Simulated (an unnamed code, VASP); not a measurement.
Two plane-wave programs on InAgTe2

File POSCAR:

```
InAgTe2
1.0
   -3.2243095568      3.2243095568      6.3607946837
    3.2243095568     -3.2243095568      6.3607946837
    3.2243095568      3.2243095568     -6.3607946837
Ag Te In
2 4 2
Direct
    0.0000000000      0.0000000000      0.0000000000
    0.7500000000      0.2500000000      0.5000000000
    0.3750000000      0.3719465341      0.4969465341
    0.1219465341      0.6250000000     -0.0030534659
    0.8750000000      0.8780534659      0.5030534659
    0.6280534659      0.1250000000      0.0030534659
    0.5000000000      0.5000000000      0.0000000000
    0.2500000000      0.7500000000      0.5000000000
```

Contents of INCAR.step1:

```
PREC = Accurate
ENCUT = 550
ISMEAR = -1
SIGMA = 0.02
LREAL = False
LASPH = True
NELM = 120
NBANDS = 46
GGA = PE
ALGO = Normal
EDIFF = 1E-5
LWAVE = True
LCHARG = False
GGA_COMPAT = False
```

INCAR.step2

```
PREC = Accurate
ENCUT = 550
EDIFF = 1E-6
ISMEAR = -1
SIGMA = 0.02
LREAL = False
LASPH = True
NELM = 120
ALGO = Normal
ISIF = 2
LWAVE = False
LCHARG = False
METAGGA = R2SCAN
LMIXTAU = True
NBANDS = 46
ISTART = 1
GGA_COMPAT = False
```

File KPOINTS:

```
regular mesh
0
Gamma
  4 4 4
```

Input for the unnamed code:

```yaml
crystal:
  lattice:
    - [-3.2243095568, 3.2243095568, 6.3607946837]
    - [3.2243095568, -3.2243095568, 6.3607946837]
    - [3.2243095568, 3.2243095568, -6.3607946837]
  atoms:
    - { symbol: Ag, position: [0.0, 0.0, 0.0] }
    - { symbol: Te, position: [0.375, 0.3719465341, 0.4969465341] }
    - { symbol: Ag, position: [0.75, 0.25, 0.5] }
    - { symbol: Te, position: [0.1219465341, 0.625, -0.0030534659] }
    - { symbol: In, position: [0.5, 0.5, 0.0] }
    - { symbol: Te, position: [0.875, 0.8780534659, 0.5030534659] }
    - { symbol: In, position: [0.25, 0.75, 0.5] }
    - { symbol: Te, position: [0.6280534659, 0.125, 0.0030534659] }
kpoints:
  mp_grid: { grid: [4, 4, 4] }
hamiltonian:
  xc: r2scan
scf:
  occupations: { method: fermi_dirac, width: 0.02 }
  n_extra_bands: 6
output:
  forces: true
  stress: true
  eigenvalues: true
```

Alike in both runs: task single point; functional r2SCAN; k mesh 4 × 4 × 4; occupations fermi-dirac, width 0.02 eV; no spin polarisation.

```csv
,VASP,unnamed code
version,VASP 6.6.1,unnamed code
potentials or method,"VASP PAW PBE potentials, release 64 (Ag, Te, In_d)","plane waves, PAW"
plane-wave cutoff (eV),550,500
valence electrons in the cell,72,128
```

VASP gave:

| Item | Value |
| --- | --- |
| pressure (GPa) | 1.3 |
| rms of the force components (eV/Å) | 0.031 |

Problem. What did the unnamed code give for the same quantities?

Solution. Pressure (GPa): 1.4; rms of the force components (eV/Å): 0.023.

VASP's potentials were made for PBE, not for r2SCAN. VASP's potentials hold 72 valence electrons a cell and the unnamed code's 128, so a difference there can come from the potentials and not from the codes.

Spin-orbit coupling is off throughout.

Time and hardware:

- unnamed code: 26 s of wall time on 2 threads of an Arm Neoverse V1, started by `dft run input.yaml --threads 2 --pin off --max-ram 3686MiB --backend cpu --events-out ev --progress --plain --runs-dir out`.

Each run was timed once on a shared host, so it is rough. A run may also have computed things that aren't shown. The unnamed code was a development build.
